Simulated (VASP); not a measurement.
# BC7 (P6/mmm) in VASP: single point with PBE

Aim: the single point of BC7 with PBE.

Everything below comes from runs of VASP 6.6.1. Logs are shortened: lines on timing, memory, paths and dates and some standing lists are left out, and cuts for length are marked.

**1. The cell of the first run**

Symmetry: P6/mmm, No. 191, hexagonal system. The conventional cell has a = 5.302 Å, b = 5.302 Å, c = 4.325 Å, α = 90.00°, β = 90.00°, γ = 120.00°. B (site symmetry 6/mmm) has 6 C at 1.52 Å within 2.0 Å. Within 2.0 Å of C (site symmetry m2m) lie 2 C at 1.52 Å and 1 B at 1.52 Å. Within 2.9 Å of C (site symmetry 6/mmm) lie 2 B at 2.16 Å and 12 C at 2.64 Å.

The cell was generated, and may not be a known phase.

**2. Single point, PBE**

Input file INCAR:

```
SYSTEM = BC7
PREC = Accurate ; ENCUT = 600
EDIFF = 1E-6 ; ISMEAR = 0
SIGMA = 0.2 ; LREAL = .False.
LASPH = .True. ; NELM = 120
ALGO = Normal ; ISIF = 2
LWAVE = .False. ; LCHARG = .False.
GGA = PE ; NBANDS = 26
GGA_COMPAT = .False.
```

Input file KPOINTS:

```
Automatic mesh
0
Gamma
  4 4 4
  0 0 0
```

Input file POSCAR:

```
BC7
1.0
    5.3024076849      0.0000000028      0.0000000000
   -2.6512038448      4.5920197549      0.0000000000
    0.0000000000      0.0000000000      4.3246243260
B C
1 7
Direct
    0.0000000000      0.0000000000      0.5000000000
    0.7130426588      0.0000000000      0.5000000000
    0.0000000000      0.7130426588      0.5000000000
    0.2869573412      0.2869573412      0.5000000000
    0.2869573412      0.0000000000      0.5000000000
    0.0000000000      0.2869573412      0.5000000000
    0.7130426588      0.7130426588      0.5000000000
    0.0000000000      0.0000000000      0.0000000000
```

Potentials or basis: VASP PAW PBE potentials, release 64 (B, C).

Run with:

```sh
$ cat potpaw_PBE.64/B/POTCAR potpaw_PBE.64/C/POTCAR > POTCAR
$ mpirun -np 1 vasp_std > vasp.out
```

OUTCAR:

```text
SYSTEM = BC7
   PREC = Accurate
   ENCUT = 600
   EDIFF = 1E-6
   ISMEAR = 0
   LREAL = .False.
   LASPH = .True.
   NELM = 120
   ISIF = 2
   GGA = PE

 ion  position               nearest neighbor table
   1  0.000  0.000  0.500-   3 1.52   6 1.52   4 1.52   7 1.52   2 1.52   5 1.52
   2  0.713  0.000  0.500-   7 1.52   6 1.52   1 1.52
   3  0.000  0.713  0.500-   1 1.52   5 1.52   7 1.52
   4  0.287  0.287  0.500-   5 1.52   1 1.52   6 1.52
   5  0.287  0.000  0.500-   4 1.52   3 1.52   1 1.52
   6  0.000  0.287  0.500-   1 1.52   2 1.52   4 1.52
   7  0.713  0.713  0.500-   2 1.52   1 1.52   3 1.52
   8  0.000  0.000  0.000-

  LATTYP: Found a hexagonal cell.
 ALAT       =     5.3024076849
 C/A-ratio  =     0.8155963447

  Lattice vectors:

 A1 = (   5.3024076849,   0.0000000028,   0.0000000000)
 A2 = (  -2.6512038448,   4.5920197549,   0.0000000000)
 A3 = (   0.0000000000,   0.0000000000,   4.3246243260)

Analysis of symmetry for initial positions (statically):
=====================================================================
 Subroutine PRICEL returns:
 Original cell was already a primitive cell.

 Routine SETGRP: Setting up the symmetry group for a
 hexagonal supercell.

 Subroutine GETGRP returns: Found 24 space group operations
 (whereof 24 operations were pure point group operations)
 out of a pool of 24 trial point group operations.

The static configuration has the point symmetry D_6h.

Analysis of symmetry for dynamics (positions and initial velocities):
=====================================================================
 Subroutine PRICEL returns:
 Original cell was already a primitive cell.

 Routine SETGRP: Setting up the symmetry group for a
 hexagonal supercell.

 Subroutine GETGRP returns: Found 24 space group operations
 (whereof 24 operations were pure point group operations)
 out of a pool of 24 trial point group operations.

The dynamic configuration has the point symmetry D_6h.

 Subroutine INISYM returns: Found 24 space group operations
 (whereof 24 operations are pure point group operations),
 and found     1 'primitive' translations

----------------------------------------------------------------------------------------

[... 91 lines left out ...]
   EDIFF  = 0.1E-05   stopping-criterion for ELM
   LREAL  =      F    real-space projection
   EDIFFG = 0.1E-04   stopping-criterion for IOM
   NSW    =      0    number of steps for IOM
   IBRION =     -1    ionic relax: 0-MD 1-quasi-New 2-CG
   NFREE  =      0    steps in history (QN), initial steepest desc. (CG)
   ISIF   =      2    stress and relaxation
   ISYM   =      2    0-nonsym 1-usesym 2-fastsym
   POTIM  = 0.5000    time-step for ionic-motion
   TEBEG  =    0.0;   TEEND  =   0.0 temperature during run
   PSTRESS=    0.0 pullay stress
   NELECT =      31.0000    total number of electrons
   NUPDOWN=      -1.0000    fix difference up-down
   EMIN   =  10.00;   EMAX   =-10.00  energy-range for DOS
   EFERMI =   0.00;   METHOD = LEGACY
   ISMEAR =     0;   SIGMA  =   0.20  broadening in eV -4-tet -1-fermi 0-gaus
   EFERMI_NEDOS =   21; number of points for ismear=-14 and -15
   IALGO  =     38    algorithm
   IMIX   =      4    mixing-type and parameters
     AMIX     =   0.40;   BMIX     =  1.00
     AMIX_MAG =   1.60;   BMIX_MAG =  1.00
  volume/ion in A,a.u.               =      13.16        88.82
  Fermi-wavevector in a.u.,A,eV,Ry     =   1.089065  2.058034 16.137349  1.186062
  Thomas-Fermi vector in A             =   2.225260
   LORBIT       =      0    0 simple, 1 ext, 2 COOP (PROOUT), +10 PAW based schemes
   GGA     = PE    functional components
   LHFCALC =     F    Hartree Fock is set to
   AEXX    =    0.0000 exact exchange contribution
   IVDW    =     0    specifies the selected vdW correction
   LEPSILON=     F    determine dielectric tensor
   LRPA    =     F    only Hartree local field effects (RPA)
 non-spin polarized calculation
 Gauss-broadening in eV      SIGMA  =   0.20
  energy-cutoff  :      600.00
  volume of cell :      105.30
 maximum number of plane-waves:      3533
   NGX = 21   NGY = 21   NGZ = 17

 number of electron      30.9999998 magnetization

 Free energy of the ion-electron system (eV)
  ---------------------------------------------------
  ext. energy  EPLUGINS =         0.00000000
  ---------------------------------------------------
  free energy    TOTEN  =       -47.66426305 eV

  energy without entropy =      -47.61926932  energy(sigma->0) =      -47.64176619

 E-fermi :   1.8522     XC(G=0):  -8.4126

 val. band max:        1.8151495447   @ k =   0.2500   0.0000   0.2500
 cond. band min:       1.9605393634   @ k =   0.5000   0.0000   0.5000
 fundamental gap:      0.1453898187
 Fermi energy:         1.8521693988

 k-point     1 :       0.0000    0.0000    0.0000
  band No.  band energies     occupation
      1     -18.8641      2.00000
      2     -15.3598      2.00000
      3     -15.3598      2.00000
      4      -9.2069      2.00000
      5      -9.2069      2.00000
      6      -7.2428      2.00000
[... 337 lines left out ...]
     25       8.1992      0.00000
     26       9.6459      0.00000

------------------------ aborting loop because EDIFF is reached ----------------------------------------

  FORCE on cell =-STRESS in cart. coord.  units (eV):
  Direction    XX          YY          ZZ          XY          YZ          ZX
  --------------------------------------------------------------------------------------
  -------------------------------------------------------------------------------------
  Total        0.2022869      0.2022869      0.3590398      0.0000000      0.0000000      0.0000000
  in kB        3.0778898      3.0778898      5.4629591      0.0000000      0.0000000      0.0000000
  external PRESSURE =       3.8729129 kB  Pullay stress =       0.0000000 kB

 VOLUME and BASIS-vectors are now :
 -----------------------------------------------------------------------------
  energy-cutoff  :      600.00
  volume of cell :      105.30
      direct lattice vectors                 reciprocal lattice vectors
     5.302407685  0.000000003  0.000000000     0.188593571  0.108884549  0.000000000
    -2.651203845  4.592019755  0.000000000    -0.000000000  0.217769098  0.000000000
     0.000000000  0.000000000  4.324624326     0.000000000  0.000000000  0.231233958

 POSITION                                       TOTAL-FORCE (eV/Angst)
 -----------------------------------------------------------------------------------
      0.00000      0.00000      2.16231         0.000000      0.000000     -0.000000
      3.78084      0.00000      2.16231        -0.087152     -0.000000     -0.000000
     -1.89042      3.27431      2.16231         0.043576     -0.075476      0.000000
      0.76078      1.31771      2.16231         0.043576      0.075476     -0.000000
      1.52156      0.00000      2.16231         0.087152      0.000000      0.000000
     -0.76078      1.31771      2.16231        -0.043576      0.075476     -0.000000
      1.89042      3.27431      2.16231        -0.043576     -0.075476      0.000000
      0.00000      0.00000      0.00000        -0.000000      0.000000     -0.000000
 -----------------------------------------------------------------------------------
    total drift:                                0.000000      0.000000      0.000000

  FREE ENERGIE OF THE ION-ELECTRON SYSTEM (eV)
  ---------------------------------------------------
  free  energy   TOTEN  =       -47.6642630536 eV

  energy  without entropy=      -47.6192693222  energy(sigma->0) =      -47.64176619
```

OSZICAR:

```text
N       E                     dE             d eps       ncg     rms          rms(c)
DAV:   1     0.128536904350E+03    0.12854E+03   -0.15155E+04   624   0.116E+03
DAV:   2    -0.387306409727E+02   -0.16727E+03   -0.15527E+03   812   0.227E+02
DAV:   3    -0.502649660675E+02   -0.11534E+02   -0.11066E+02   788   0.564E+01
DAV:   4    -0.505464647060E+02   -0.28150E+00   -0.27867E+00   864   0.946E+00
DAV:   5    -0.505525477414E+02   -0.60830E-02   -0.60737E-02   838   0.129E+00    0.107E+01
DAV:   6    -0.491331219209E+02    0.14194E+01   -0.13152E+01   742   0.125E+01    0.896E+00
DAV:   7    -0.478427369811E+02    0.12904E+01   -0.58948E+00   710   0.762E+00    0.414E+00
DAV:   8    -0.476759381590E+02    0.16680E+00   -0.72024E-01   766   0.400E+00    0.161E+00
DAV:   9    -0.476611327864E+02    0.14805E-01   -0.86949E-02   738   0.141E+00    0.358E-01
DAV:  10    -0.476637616424E+02   -0.26289E-02   -0.78431E-03   724   0.458E-01    0.104E-01
DAV:  11    -0.476641158349E+02   -0.35419E-03   -0.15610E-03   730   0.179E-01    0.347E-02
DAV:  12    -0.476642423934E+02   -0.12656E-03   -0.16462E-04   702   0.692E-02    0.124E-02
DAV:  13    -0.476642626694E+02   -0.20276E-04   -0.26629E-05   698   0.299E-02    0.474E-03
DAV:  14    -0.476642630536E+02   -0.38420E-06   -0.24336E-06   692   0.758E-03
   1 F= -.47664263E+02 E0= -.47641766E+02  d E =-.449937E-01
```

It took 40 s on 1 thread of Intel Xeon (Emerald Rapids), shared host; peak memory 0.23 GiB.

What came out:

```
Free energy            : -47.6643 eV
Pressure               : 0.4 GPa
Largest force          : 0.087 eV/Å
Band gap on the k mesh : zero (an odd number of electrons rules out a gap without spin polarisation)
```

Forces in eV/Å, atoms in the order of the input:
```
B    0.000  0.000  0.000
C   -0.087  0.000  0.000
C    0.044 -0.075  0.000
C    0.044  0.075  0.000
C    0.087  0.000  0.000
C   -0.044  0.075  0.000
C   -0.044 -0.075  0.000
C    0.000  0.000  0.000
```

Caveat: the k points lie up to 0.36 Å⁻¹ apart, too coarse for converged energies and pressures of a metal; an odd number of electrons without spin polarisation forces a metal; a magnetic or distorted state may lie lower.

The gap in the log of VASP goes by the Fermi energy; the results here count the filled bands.